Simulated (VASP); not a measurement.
Set up this calculation in VASP 6.6.1, as the native input.

```yaml
Task: single point
Functional: PBE
Potentials_or_basis: VASP PAW PBE potentials, release 64 (Ca_sv, Mg, Sb, As)
Cutoff: 520 eV
k_mesh: 4 × 4 × 2
Occupations: fermi-dirac, width 0.05 eV
Spin: no spin polarisation
Dipole_correction: no
Further_INCAR_settings: ALGO = Normal; EDIFF = 1e-07; NBANDS = 24
```

The structure of CaMg2Sb2As lies in POSCAR:

```
CaMg2Sb2As
1.0
    4.8430390000     -0.0979730000     -0.0762260000
   -2.5063670000      4.2866850000      0.0347250000
   -0.1239900000     -0.0063630000      7.9684530000
Ca Mg Sb As
1 2 2 1
Direct
    0.0463738340      0.0335135057      0.0146878115
    0.2852057586      0.6640363303      0.6591407934
    0.7394974839      0.4376881573      0.3863698781
    0.3078450654      0.6532357921      0.2658442216
    0.6391330572      0.3098040475      0.7755115844
    0.1306650004      0.9695045831      0.4608065108
```

One way to write it, as run:

INCAR

```
ALGO = Normal
EDIFF = 1E-7
ENCUT = 520
GGA = PE
ISIF = 2
ISMEAR = -1
LASPH = T
LCHARG = F
LREAL = F
LWAVE = F
NBANDS = 24
NELM = 100
PREC = Accurate
SIGMA = 0.05
```

KPOINTS

```
k-points
0
Gamma
  4 4 2
```

Potentials or basis: VASP PAW PBE potentials, release 64 (Ca_sv, Mg, Sb, As).

Run with:

```bash
$ cat potpaw_PBE.64/Ca_sv/POTCAR potpaw_PBE.64/Mg/POTCAR potpaw_PBE.64/Sb/POTCAR potpaw_PBE.64/As/POTCAR > POTCAR
$ mpirun -np 1 vasp_std > vasp.out
```

It gave:

```json
{
  "Pressure": "3.5 GPa",
  "Largest force": "2.884 eV/Å",
  "Band gap on the k mesh": "zero (an odd number of electrons rules out a gap without spin polarisation)"
}
```

Caveat: the k points lie up to 0.39 Å⁻¹ apart, too coarse for converged energies and pressures of a metal; spin-orbit coupling is left out, which moves the levels of the heavy elements; an odd number of electrons without spin polarisation forces a metal; a magnetic or distorted state may lie lower.

Wall time 64 s on 1 thread of Intel(R) Xeon(R) 6975P-C (Granite Rapids), on a shared host, peak memory 0.33 GiB.
